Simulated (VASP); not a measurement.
Here is a VASP 6.6.1 calculation.

The input POSCAR:

```
HfO2
1.0
    0.0000000000      2.5291823190      2.5291823190
    2.5291823190      0.0000000000      2.5291823190
    2.5291823190      2.5291823190      0.0000000000
Hf O
1 2
Direct
    0.0000000000      0.0000000000      0.0000000000
    0.2500000000      0.2500000000      0.2500000000
    0.7500000000      0.7500000000      0.7500000000
```

INCAR.step1

```
PREC = Accurate ; ENCUT = 660
ISMEAR = 0 ; SIGMA = 0.01
LREAL = F ; LASPH = T
NELM = 120 ; NBANDS = 18
GGA = PE ; ALGO = Normal
EDIFF = 1E-5 ; LWAVE = T
LCHARG = F ; GGA_COMPAT = F
```

INCAR.step2

```
PREC = Accurate ; ENCUT = 660
EDIFF = 1E-6 ; ISMEAR = 0
SIGMA = 0.01 ; LREAL = F
LASPH = T ; NELM = 120
ALGO = Normal ; ISIF = 2
LWAVE = F ; LCHARG = F
METAGGA = R2SCAN ; LMIXTAU = T
LUSE_VDW = T ; IVDW_NL = 2
BPARAM = 11.95 ; CPARAM = 0.0093
NBANDS = 18 ; ISTART = 1
GGA_COMPAT = F
```

KPOINTS

```
Automatic mesh
0
Gamma
  6 6 6
```

Potentials or basis: VASP PAW PBE potentials, release 64 (Hf_pv, O).

The run is started by

```bash
$ cat potpaw_PBE.64/Hf_pv/POTCAR potpaw_PBE.64/O/POTCAR > POTCAR
$ cp INCAR.step1 INCAR
$ mpirun -np 1 vasp_std > vasp.out
$ cp INCAR.step2 INCAR
$ mpirun -np 1 vasp_std > vasp.out
```

Problem. What does it give for the band gap on the k mesh?

Solution. 4.28 eV.

Problem. What does it give for the pressure?

Solution. -5.7 GPa.

Caveat: the cell stands under tension; the PAW data sets were made with another functional, which shifts forces and pressure a little; spin-orbit coupling is left out, which moves the levels of the heavy elements. r2SCAN opens gaps a little over a GGA but as a rule still falls short of measured ones.

Run time: the VASP run behind this (3 atoms in its input) needed 99 s on one MPI rank of Intel Xeon 8481C. The host was shared with other jobs, which can slow a run.
